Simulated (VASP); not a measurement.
Wanted: the native input for a VASP 6.6.1 run.

- Task: single point
- Functional: LDA
- Potentials or basis: VASP PAW LDA potentials, release 64 (Te, Sn_d)
- Cutoff: 500 eV
- k mesh: 6 × 6 × 6
- Occupations: fermi-dirac, width 0.1 eV
- Spin: no spin polarisation
- Dipole correction: no
- Further INCAR settings: ALGO = Normal; EDIFF = 1e-06; NBANDS = 32

The structure of Sn3Te lies in POSCAR:

```
Sn3Te
1.0
    0.0000000000      3.7448159120      3.7448159120
    3.7448159120      0.0000000000      3.7448159120
    3.7448159120      3.7448159120      0.0000000000
Te Sn
1 3
Direct
    0.0000000000      0.0000000000      0.0000000000
    0.5000000000      0.5000000000      0.5000000000
    0.2500000000      0.2500000000      0.2500000000
    0.7500000000      0.7500000000      0.7500000000
```

The input as run:

INCAR

```
PREC = Accurate ; ENCUT = 500
EDIFF = 1E-6 ; ISMEAR = -1
SIGMA = 0.1 ; LREAL = F
LASPH = T ; NELM = 120
ALGO = Normal ; ISIF = 2
LWAVE = F ; LCHARG = F
NBANDS = 32 ; GGA_COMPAT = F
```

KPOINTS

```
Automatic mesh
0
Gamma
  6 6 6
```

Potentials or basis: VASP PAW LDA potentials, release 64 (Te, Sn_d).

Command:

```console
$ cat potpaw_LDA.64/Te/POTCAR potpaw_LDA.64/Sn_d/POTCAR > POTCAR
$ mpirun -np 1 vasp_std > vasp.out
```

It gave:

The pressure is -0.6 GPa. The band gap on the k mesh is zero (bands 24 and 25 overlap by 2.71 eV).

Caveat: spin-orbit coupling is left out, which moves the levels of the heavy elements.

Run time: 43 s on 1 thread of Intel(R) Xeon(R) Processor (Emerald Rapids), on a shared host, peak memory 0.22 GiB.
